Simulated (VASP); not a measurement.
Here is a VASP 6.6.1 calculation.

File INCAR:

```
SYSTEM = TePb
  PREC = Accurate
  ENCUT = 500
  EDIFF = 1E-6
  ISMEAR = -1
  SIGMA = 0.08
  LREAL = .FALSE.
  LASPH = .TRUE.
  NELM = 120
  ALGO = Normal
  ISIF = 2
  LWAVE = .FALSE.
  LCHARG = .FALSE.
  GGA = PE
  NBANDS = 17
  GGA_COMPAT = .FALSE.
```

Contents of KPOINTS:

```
regular mesh
0
G
  11 11 11
  0 0 0
```

Contents of POSCAR:

```
TePb
1.0
    0.0000000000      3.2051448616      3.2051448616
    3.2051448616      0.0000000000      3.2051448616
    3.2051448616      3.2051448616      0.0000000000
Pb Te
1 1
Direct
    0.0000000000      0.0000000000      0.0000000000
    0.5000000000      0.5000000000      0.5000000000
```

Potentials or basis: VASP PAW PBE potentials, release 64 (Pb_d, Te).

The run is started by

```sh
$ cat potpaw_PBE.64/Pb_d/POTCAR potpaw_PBE.64/Te/POTCAR > POTCAR
$ mpirun -np 1 vasp_std > vasp.out
```

(1) Predict the pressure.

## Answers

(1) 3.3 GPa.

Caveat: the cell stands under pressure.

Time and hardware: the PBE single point behind this (2 atoms in its input) took 59 s of wall time on one MPI rank of AMD EPYC 7R13 (Zen 3). The host was shared with other jobs, which can slow a run.
